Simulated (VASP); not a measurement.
Cd2SO, 4 atoms in the cell. Symmetry: Amm2, No. 38, orthorhombic system. The conventional cell has a = 3.530 Å, b = 3.280 Å, c = 12.497 Å, α = 90.00°, β = 90.00°, γ = 90.00°. Within 3.3 Å of Cd (site symmetry mm2) lie 2 O at 2.49 Å and 4 S at 2.66 Å and 4 Cd at 3.15 to 3.28 Å. Within 3.3 Å of Cd (site symmetry mm2) lie 4 O at 2.52 Å and 1 S at 2.52 Å and 4 Cd at 3.15 to 3.28 Å. Within 3.3 Å of S (site symmetry mm2) lie 5 Cd at 2.52 to 2.66 Å and 2 S at 3.28 Å. O (site symmetry mm2) has 6 Cd at 2.49 to 2.52 Å and 2 O at 3.28 Å within 3.3 Å. The cell was generated, and may not be a known phase.

```yaml
Program: VASP 6.6.1
Task: single point
Functional: PBE
Potentials_or_basis: VASP PAW PBE potentials, release 64 (Cd, S, O)
Cutoff: 600 eV
k_mesh: 4 × 4 × 4
Occupations: gaussian, width 0.15 eV
Spin: no spin polarisation
Dipole_correction: no
Further_INCAR_settings: ALGO = Normal; EDIFF = 1e-06; NBANDS = 26
```

Potentials or basis: VASP PAW PBE potentials, release 64 (Cd, S, O).

Launch:

```bash
$ cat potpaw_PBE.64/Cd/POTCAR potpaw_PBE.64/S/POTCAR potpaw_PBE.64/O/POTCAR > POTCAR
$ mpirun -np 1 vasp_std > vasp.out
```

Hardware: 1 thread of Intel(R) Xeon(R) Processor (Emerald Rapids), on a shared host.

How long does it take, and how much memory?

It took 2.5 min on 1 thread of Intel(R) Xeon(R) Processor (Emerald Rapids), with other jobs on the host, peak memory 0.28 GiB. Counts: scf iterations 14, k points 21.
